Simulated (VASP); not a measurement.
# MoSeS in VASP: settings compared

MoSeS is run at these levels: HSE06, PBE0; tasks: single point.

All numbers are computed with VASP 6.6.1; they aren't measurements. Logs are shortened: lines on timing, memory, paths and dates and some standing lists are left out, and cuts for length are marked.

### Step 1. The cell of the first run

The cell holds a slab with vacuum, 3 atoms: a = 3.250 Å, b = 3.250 Å, c = 30.775 Å, α = 90.00°, β = 90.00°, γ = 120.00°.

### Step 2. Single point, HSE06

Contents of POSCAR:

```
MoSeS
1.0
    3.2501246790      0.0000000000      0.0000000000
   -1.6250623395      2.8146905375      0.0000000000
    0.0000000000      0.0000000000     30.7751202832
Mo S Se
1 1 1
Direct
    0.3333333333      0.6666666667      0.2942617359
    0.6666666667      0.3333333333      0.3436289154
    0.6666666667      0.3333333333      0.2394414193
```

Contents of INCAR.step1:

```
ALGO = Normal ; DIPOL = 0.5 0.5 0.292
EDIFF = 1E-5 ; ENCUT = 400
GGA = PE ; GGA_COMPAT = False
IDIPOL = 3 ; ISIF = 2
ISMEAR = 0 ; LASPH = True
LCHARG = False ; LDIPOL = True
LREAL = False ; LWAVE = True
NBANDS = 20 ; NELM = 120
NELMDL = -8 ; PREC = Accurate
SIGMA = 0.01
```

Contents of INCAR.step2:

```
ALGO = Normal ; DIPOL = 0.5 0.5 0.292
EDIFF = 1E-6 ; ENCUT = 400
GGA = PE ; GGA_COMPAT = False
HFSCREEN = 0.2079 ; IDIPOL = 3
ISIF = 2 ; ISMEAR = 0
ISTART = 1 ; LASPH = True
LCHARG = False ; LDIPOL = True
LHFCALC = True ; LREAL = False
LWAVE = False ; NBANDS = 20
NELM = 120 ; PREC = Accurate
PRECFOCK = Normal ; SIGMA = 0.01
```

Contents of KPOINTS:

```
k-points
0
Gamma
  6 6 1
```

Potentials or basis: VASP PAW PBE potentials, release 64 (Mo_sv, S, Se).

Launch:

```sh
$ cat potpaw_PBE.64/Mo_sv/POTCAR potpaw_PBE.64/S/POTCAR potpaw_PBE.64/Se/POTCAR > POTCAR
$ cp INCAR.step1 INCAR
$ mpirun -np 1 vasp_std > vasp.out
$ cp INCAR.step2 INCAR
$ mpirun -np 1 vasp_std > vasp.out
```

OUTCAR:

```text
EDIFF = 1E-6
   ENCUT = 400
   GGA = PE
   HFSCREEN = 0.2079
   ISIF = 2
   ISMEAR = 0
   ISTART = 1
   LASPH = True
   LHFCALC = True
   LREAL = False
   NELM = 120
   PREC = Accurate
   PRECFOCK = Normal

 ion  position               nearest neighbor table
   1  0.333  0.667  0.294-   2 2.41   2 2.41   2 2.41   3 2.52   3 2.52   3 2.52
   2  0.667  0.333  0.344-   1 2.41   1 2.41   1 2.41
   3  0.667  0.333  0.239-   1 2.52   1 2.52   1 2.52

  LATTYP: Found a hexagonal cell.
 ALAT       =     3.2501246790
 C/A-ratio  =     9.4689045260

  Lattice vectors:

 A1 = (   3.2501246790,   0.0000000000,   0.0000000000)
 A2 = (  -1.6250623395,   2.8146905375,   0.0000000000)
 A3 = (   0.0000000000,   0.0000000000,  30.7751202832)

Analysis of symmetry for initial positions (statically):
=====================================================================
 Subroutine PRICEL returns:
 Original cell was already a primitive cell.

 Routine SETGRP: Setting up the symmetry group for a
 hexagonal supercell.

 Subroutine GETGRP returns: Found  6 space group operations
 (whereof  6 operations were pure point group operations)
 out of a pool of 24 trial point group operations.

The static configuration has the point symmetry C_3v.

Analysis of symmetry for dynamics (positions and initial velocities):
=====================================================================
 Subroutine PRICEL returns:
 Original cell was already a primitive cell.

 Routine SETGRP: Setting up the symmetry group for a
 hexagonal supercell.

 Subroutine GETGRP returns: Found  6 space group operations
 (whereof  6 operations were pure point group operations)
 out of a pool of 24 trial point group operations.

The dynamic configuration has the point symmetry C_3v.

 Subroutine INISYM returns: Found  6 space group operations
 (whereof  6 operations are pure point group operations),
 and found     1 'primitive' translations

----------------------------------------------------------------------------------------

                                     Primitive cell

  volume of cell :     281.5337

  direct lattice vectors                    reciprocal lattice vectors
     3.250124679  0.000000000  0.000000000     0.307680504  0.177639422  0.000000000
    -1.625062339  2.814690538  0.000000000     0.000000000  0.355278844  0.000000000
     0.000000000  0.000000000 30.775120283     0.000000000  0.000000000  0.032493780

  length of vectors
     3.250124679  3.250124679 30.775120283     0.355278844  0.355278844  0.032493780

  position of ions in fractional coordinates (direct lattice)
     0.333333333  0.666666667  0.294261736
     0.666666667  0.333333333  0.343628915
     0.666666667  0.333333333  0.239441419

  ion indices of the primitive-cell ions
   primitive index   ion index
                 1           1
                 2           2
                 3           3

----------------------------------------------------------------------------------------

 KPOINTS: k-points

Automatic generation of k-mesh.
 Grid dimensions read from file:
 generate k-points for:    6    6    1

 Generating k-lattice:

  Cartesian coordinates                     Fractional coordinates (reciprocal lattice)
     0.051280084  0.029606570  0.000000000     0.166666667 -0.000000000  0.000000000
     0.000000000  0.059213141  0.000000000     0.000000000  0.166666667  0.000000000
     0.000000000  0.000000000  0.032493780     0.000000000  0.000000000  1.000000000

  Length of vectors
     0.059213141  0.059213141  0.032493780

  Shift w.r.t. Gamma in fractional coordinates (k-lattice)
     0.000000000  0.000000000  0.000000000

 Subroutine IBZKPT returns following result:
 ===========================================

 Found      7 irreducible k-points:

 Following reciprocal coordinates:
            Coordinates               Weight
  0.000000  0.000000  0.000000      1.000000
  0.166667  0.000000  0.000000      6.000000
  0.333333  0.000000  0.000000      6.000000
  0.500000  0.000000  0.000000      3.000000
  0.166667  0.166667  0.000000      6.000000
  0.333333  0.166667  0.000000     12.000000
  0.333333  0.333333  0.000000      2.000000
   k-points           NKPTS =      7   k-points in BZ     NKDIM =     36   number of bands    NBANDS=     20
   number of dos      NEDOS =    301   number of ions     NIONS =      3
   total plane-waves  NPLWV = 120960
   dimension x,y,z NGX =    24 NGY =   24 NGZ =  210
   dimension x,y,z NGXF=    48 NGYF=   48 NGZF=  420
   ions per type =               1   1   1
   NGX,Y,Z   is equivalent  to a cutoff of  12.28, 12.28, 11.34 a.u.
   NGXF,Y,Z  is equivalent  to a cutoff of  24.55, 24.55, 22.69 a.u.
 SYSTEM =  unknown system
   PREC   = accura    normal or accurate (medium, high low for compatibility)
   ISTART =      1    job   : 0-new  1-cont  2-samecut
   ICHARG =      0    charge: 1-file 2-atom 10-const
   ISPIN  =      1    spin polarized calculation?
   LNONCOLLINEAR =      F non collinear calculations
   LSORBIT =      F    spin-orbit coupling
   LASPH  =      T    aspherical Exc in radial PAW
   ENCUT  =  400.0 eV  29.40 Ry    5.42 a.u.   5.30  5.30 50.19*2*pi/ulx,y,z
   NELM   =    120;   NELMIN=  2; NELMDL=  0     # of ELM steps
   EDIFF  = 0.1E-05   stopping-criterion for ELM
   LREAL  =      F    real-space projection
   EDIFFG = 0.1E-04   stopping-criterion for IOM
   NSW    =      0    number of steps for IOM
   IBRION =     -1    ionic relax: 0-MD 1-quasi-New 2-CG
   NFREE  =      0    steps in history (QN), initial steepest desc. (CG)
   ISIF   =      2    stress and relaxation
   ISYM   =      3    0-nonsym 1-usesym 2-fastsym
   POTIM  = 0.5000    time-step for ionic-motion
   TEBEG  =    0.0;   TEEND  =   0.0 temperature during run
   PSTRESS=    0.0 pullay stress
   NELECT =      26.0000    total number of electrons
   NUPDOWN=      -1.0000    fix difference up-down
   EMIN   =  10.00;   EMAX   =-10.00  energy-range for DOS
   EFERMI =   0.00;   METHOD = LEGACY
   ISMEAR =     0;   SIGMA  =   0.01  broadening in eV -4-tet -1-fermi 0-gaus
   EFERMI_NEDOS =   21; number of points for ismear=-14 and -15
   IALGO  =     38    algorithm
   IMIX   =      1    mixing-type and parameters
     AMIX     =   0.40;   BMIX     =  1.00
     AMIX_MAG =   1.60;   BMIX_MAG =  1.00
  volume/ion in A,a.u.               =      93.84       633.29
  Fermi-wavevector in a.u.,A,eV,Ry     =   0.739984  1.398367  7.450233  0.547577
  Thomas-Fermi vector in A             =   1.834278
   LORBIT       =      0    0 simple, 1 ext, 2 COOP (PROOUT), +10 PAW based schemes
   GGA     = PE    functional components
   LHFCALC =     T    Hartree Fock is set to
   PRECFOCK=normal    Normal, Fast or Accurate (Low or Medium for compatibility)
   ENCUT4O =  -1.0   cutoff for four orbital integrals eV
   NKREDX  =     1    reduce k-point grid by
   NKREDY  =     1    reduce k-point grid by
   NKREDZ  =     1    reduce k-point grid by
   AEXX    =    0.2500 exact exchange contribution
   HFSCREEN=    0.2079 screening length (either q_TF or 0.3 A-1)
   HFSCREENC=   0.2079 screening length for correlation (either q_TF or 0.3 A-1)
   ENCUTFOCK=  -1.0 apply spherical cutoff to Coloumb kernel
   IVDW    =     0    specifies the selected vdW correction
   LEPSILON=     F    determine dielectric tensor
   LRPA    =     F    only Hartree local field effects (RPA)
 non-spin polarized calculation
 Gauss-broadening in eV      SIGMA  =   0.01
  energy-cutoff  :      400.00
  volume of cell :      281.53
 maximum number of plane-waves:      5155
 NGX is ok and might be reduce to    24
  NGX = 16; NGY = 16; NGZ =160

 number of electron      26.0000004 magnetization

 dipolmoment           0.000000      0.000000      0.036134 electrons x Angstroem

 Free energy of the ion-electron system (eV)
  ---------------------------------------------------
  ext. energy  EPLUGINS =         0.00000000
  ---------------------------------------------------
  free energy    TOTEN  =       -25.05749991 eV

  energy without entropy =      -25.05749991  energy(sigma->0) =      -25.05749991

 E-fermi :  -3.5280     XC(G=0):  -2.0771

 val. band max:       -3.6135673184   @ k =   0.3333   0.3333   0.0000
 cond. band min:      -1.6169788952   @ k =   0.3333   0.3333   0.0000
 fundamental gap:      1.9965884231
 Fermi energy:        -3.5280249499

 k-point     1 :       0.0000    0.0000    0.0000
  band No.  band energies     occupation
      1     -68.4702      2.00000
      2     -41.1982      2.00000
      3     -40.9832      2.00000
      4     -40.9832      2.00000
      5     -19.3478      2.00000
      6     -17.9319      2.00000
[... 12 lines left out ...]
     19       2.3588      0.00000
     20       2.5742      0.00000

 k-point     2 :       0.1667    0.0000    0.0000
  band No.  band energies     occupation
      1     -68.4615      2.00000
      2     -41.1797      2.00000
      3     -41.0785      2.00000
      4     -41.0053      2.00000
      5     -18.9267      2.00000
      6     -17.7394      2.00000
[... 12 lines left out ...]
     19       2.9001      0.00000
     20       3.1319      0.00000

 k-point     3 :       0.3333    0.0000    0.0000
  band No.  band energies     occupation
      1     -68.4439      2.00000
      2     -41.2646      2.00000
      3     -41.1420      2.00000
      4     -41.0490      2.00000
      5     -17.9320      2.00000
      6     -17.3021      2.00000
[... 12 lines left out ...]
     19       4.3787      0.00000
     20       4.4661      0.00000

 k-point     4 :       0.5000    0.0000    0.0000
  band No.  band energies     occupation
      1     -68.4351      2.00000
      2     -41.3561      2.00000
      3     -41.1230      2.00000
      4     -41.0708      2.00000
      5     -17.3039      2.00000
      6     -17.0478      2.00000
[... 12 lines left out ...]
     19       4.9671      0.00000
     20       5.1613      0.00000

 k-point     5 :       0.1667    0.1667    0.0000
  band No.  band energies     occupation
      1     -68.4483      2.00000
      2     -41.2010      2.00000
      3     -41.1515      2.00000
      4     -41.0559      2.00000
      5     -18.2097      2.00000
      6     -17.4170      2.00000
[... 12 lines left out ...]
     19       3.9431      0.00000
     20       4.0983      0.00000

 k-point     6 :       0.3333    0.1667    0.0000
  band No.  band energies     occupation
      1     -68.4351      2.00000
      2     -41.3086      2.00000
      3     -41.1231      2.00000
      4     -41.1188      2.00000
      5     -17.3304      2.00000
      6     -17.0362      2.00000
[... 12 lines left out ...]
     19       5.1512      0.00000
     20       5.7306      0.00000

 k-point     7 :       0.3333    0.3333    0.0000
  band No.  band energies     occupation
      1     -68.4308      2.00000
      2     -41.2556      2.00000
      3     -41.2290      2.00000
      4     -41.1138      2.00000
      5     -17.0065      2.00000
      6     -16.8797      2.00000
[... 12 lines left out ...]
     19       4.4684      0.00000
     20       6.6219      0.00000

------------------------ aborting loop because EDIFF is reached ----------------------------------------

 vacuum level on the upper side and lower side of the slab       (xc-potential included)         0.352        -0.350

  FORCE on cell =-STRESS in cart. coord.  units (eV):
  Direction    XX          YY          ZZ          XY          YZ          ZX
  --------------------------------------------------------------------------------------
  -------------------------------------------------------------------------------------
  Total       -1.4566329     -1.4566329     -1.1110264      0.0000000      0.0000000      0.0000000
  in kB       -8.2895366     -8.2895366     -6.3227283      0.0000000      0.0000000      0.0000000
  external PRESSURE =      -7.6339338 kB  Pullay stress =       0.0000000 kB

 VOLUME and BASIS-vectors are now :
 -----------------------------------------------------------------------------
  energy-cutoff  :      400.00
  volume of cell :      281.53
      direct lattice vectors                 reciprocal lattice vectors
     3.250124679  0.000000000  0.000000000     0.307680504  0.177639422  0.000000000
    -1.625062339  2.814690538  0.000000000     0.000000000  0.355278844  0.000000000
     0.000000000  0.000000000 30.775120283     0.000000000  0.000000000  0.032493780

 POSITION                                       TOTAL-FORCE (eV/Angst)
 -----------------------------------------------------------------------------------
     -0.00000      1.87646      9.05594        -0.000000      0.000000      0.011083
      1.62506      0.93823     10.57522         0.000000     -0.000000     -0.312448
      1.62506      0.93823      7.36884         0.000000     -0.000000      0.301365
 -----------------------------------------------------------------------------------
    total drift:                                0.000000     -0.000000      0.000240

  FREE ENERGIE OF THE ION-ELECTRON SYSTEM (eV)
  ---------------------------------------------------
  free  energy   TOTEN  =       -25.0574999121 eV

  energy  without entropy=      -25.0574999121  energy(sigma->0) =      -25.05749991

 vacuum level on the upper side and lower side of the slab         2.794         2.079
```

Run time: 23 min. Hardware: 1 thread of AMD EPYC 7R13 (Zen 3), shared host; peak memory 0.44 GiB.

Results:

* Free energy: -25.0575 eV
* Largest force: 0.312 eV/Å
* Band gap on the k mesh: 2.00 eV

Forces on the atoms (eV/Å):
```
Mo   0.000  0.000  0.011
S    0.000  0.000 -0.312
Se   0.000  0.000  0.301
```

Caveat: the PAW data sets were made with another functional, which shifts forces and pressure a little.

### Step 3. Single point, PBE0

POSCAR is that of step 2.

Contents of INCAR.step1:

```
PREC = Accurate
ENCUT = 400
EDIFF = 1E-5
ISMEAR = 0
SIGMA = 0.01
LREAL = False
LASPH = True
NELM = 120
ALGO = Normal
ISIF = 2
LWAVE = True
LDIPOL = True
IDIPOL = 3
DIPOL = 0.5 0.5 0.292
GGA = PE
NBANDS = 20
GGA_COMPAT = False
NELMDL = -8
```

Contents of INCAR.step2:

```
PREC = Accurate
ENCUT = 400
EDIFF = 1E-6
ISMEAR = 0
SIGMA = 0.01
LREAL = False
LASPH = True
NELM = 120
ALGO = Normal
ISIF = 2
LWAVE = False
LCHARG = True
LDIPOL = True
IDIPOL = 3
DIPOL = 0.5 0.5 0.292
GGA = PE
LHFCALC = True
AEXX = 0.25
PRECFOCK = Normal
LELF = True
LVHAR = True
LVACPOTAV = True
ISTART = 1
NBANDS = 20
GGA_COMPAT = False
```

Contents of KPOINTS:

```
Automatic mesh
0
Gamma
  6 6 1
```

Potentials or basis: VASP PAW PBE potentials, release 64 (Mo_sv, S, Se).

Launch:

```sh
$ cat potpaw_PBE.64/Mo_sv/POTCAR potpaw_PBE.64/S/POTCAR potpaw_PBE.64/Se/POTCAR > POTCAR
$ cp INCAR.step1 INCAR
$ mpirun -np 1 vasp_std > vasp.out
$ cp INCAR.step2 INCAR
$ mpirun -np 1 vasp_std > vasp.out
```

Wall time 22 min (1 thread of AMD EPYC 7R13 (Zen 3), shared host); peak memory 0.34 GiB.

The run converged. Its results:

```yaml
Free_energy: -27.2900 eV
Largest_force: 0.300 eV/Å
Band_gap_on_the_k_mesh: 2.69 eV
```

Forces in eV/Å, atoms in the order of the input:
```
Mo   0.000  0.000  0.005
S    0.000  0.000 -0.300
Se   0.000  0.000  0.295
```

Levels at points of the mesh, in eV from the valence-band top:
| k point | band 10 | band 11 | band 12 | band 13 | band 14 | band 15 | band 16 | band 17 |
| --- | --- | --- | --- | --- | --- | --- | --- | --- |
| (0.00, 0.00, 0.00) | -2.18 | -1.42 | -1.42 | -0.02 | 4.24 | 4.24 | 4.60 | 4.60 |
| (0.50, 0.00, 0.00) | -3.46 | -2.20 | -0.99 | -0.79 | 3.39 | 3.90 | 5.27 | 5.84 |

Caveat: the PAW data sets were made with another functional, which shifts forces and pressure a little.

### Step 4. Single point, HSE06

This run uses another cell than the first one.

Contents of POSCAR:

```
MoSeS
1.0
    3.2145643893      0.0000000000      0.0000000000
   -1.6072821946      2.7838944232      0.0000000000
    0.0000000000      0.0000000000     30.7751202832
Mo S Se
1 1 1
Direct
    0.3333333333      0.6666666667      0.2942496450
    0.6666666667      0.3333333333      0.3435064460
    0.6666666667      0.3333333333      0.2395759796
```

Contents of INCAR.step1:

```
PREC = Accurate ; ENCUT = 520
EDIFF = 1E-5 ; ISMEAR = -1
SIGMA = 0.02 ; LREAL = F
LASPH = T ; NELM = 60
ALGO = Normal ; ISIF = 2
LWAVE = T ; LCHARG = F
LDIPOL = T ; IDIPOL = 3
DIPOL = 0.5 0.5 0.292 ; GGA = PE
NBANDS = 20
```

Contents of INCAR.step2:

```
PREC = Accurate ; ENCUT = 520
EDIFF = 1E-7 ; ISMEAR = -1
SIGMA = 0.02 ; LREAL = F
LASPH = T ; NELM = 60
ALGO = Normal ; ISIF = 2
LWAVE = F ; LCHARG = F
LDIPOL = T ; IDIPOL = 3
DIPOL = 0.5 0.5 0.292 ; GGA = PE
LHFCALC = T ; HFSCREEN = 0.2079
PRECFOCK = Normal ; ISTART = 1
NBANDS = 20
```

KPOINTS is that of step 3.

Launch:

```sh
$ cat potpaw_PBE.64/Mo_sv/POTCAR potpaw_PBE.64/S/POTCAR potpaw_PBE.64/Se/POTCAR > POTCAR
$ cp INCAR.step1 INCAR
$ mpirun -np 1 vasp_std > vasp.out
$ cp INCAR.step2 INCAR
$ mpirun -np 1 vasp_std > vasp.out
```

Run time: 78 min. Hardware: 1 thread of Intel Xeon Platinum 8259CL at 2.50GHz (Skylake/Cascade Lake), shared host; peak memory 0.54 GiB.

It converged, with:

```
Free energy            : -25.0754 eV
Largest force          : 0.031 eV/Å
Band gap on the k mesh : 2.11 eV
```

Forces in eV/Å, atoms in the order of the input:
```
Mo   0.000  0.000  0.031
S    0.000  0.000 -0.029
Se   0.000  0.000 -0.002
```

Levels at points of the mesh, in eV from the valence-band top:
```csv
k point,band 10,band 11,band 12,band 13,band 14,band 15,band 16,band 17
"(0.00, 0.00, 0.00)",-2.24,-1.39,-1.39,-0.08,3.63,3.63,4.01,4.01
"(0.50, 0.00, 0.00)",-3.46,-2.23,-0.92,-0.80,2.80,3.29,4.63,5.24
```

Caveat: the PAW data sets were made with another functional, which shifts forces and pressure a little.

### Step 5. Summary

```tsv
level	cell	cutoff (eV)	smearing	screening parameter	gap on the mesh (eV)	largest force (eV/Å)
HSE06	a = 3.250, b = 3.250, c = 30.775 Å, angles 90.0, 90.0, 120.0°, 3 atoms	400	gaussian 0.01 eV	0.2079 1/Å	2.00	0.31
PBE0	a = 3.250, b = 3.250, c = 30.775 Å, angles 90.0, 90.0, 120.0°, 3 atoms	400	gaussian 0.01 eV	-	2.69	0.30
HSE06	a = 3.215, b = 3.215, c = 30.775 Å, angles 90.0, 90.0, 120.0°, 3 atoms	520	fermi-dirac 0.02 eV	0.2079 1/Å	2.11	0.03
```

Alike in all rows: task single point; potentials or basis VASP PAW PBE potentials, release 64 (Mo_sv, S, Se); no spin polarisation; k mesh 6 × 6 × 1.

Caveats: the PAW data sets were made with another functional, which shifts forces and pressure a little.

Absolute energies hang on the potentials; compare differences alone.
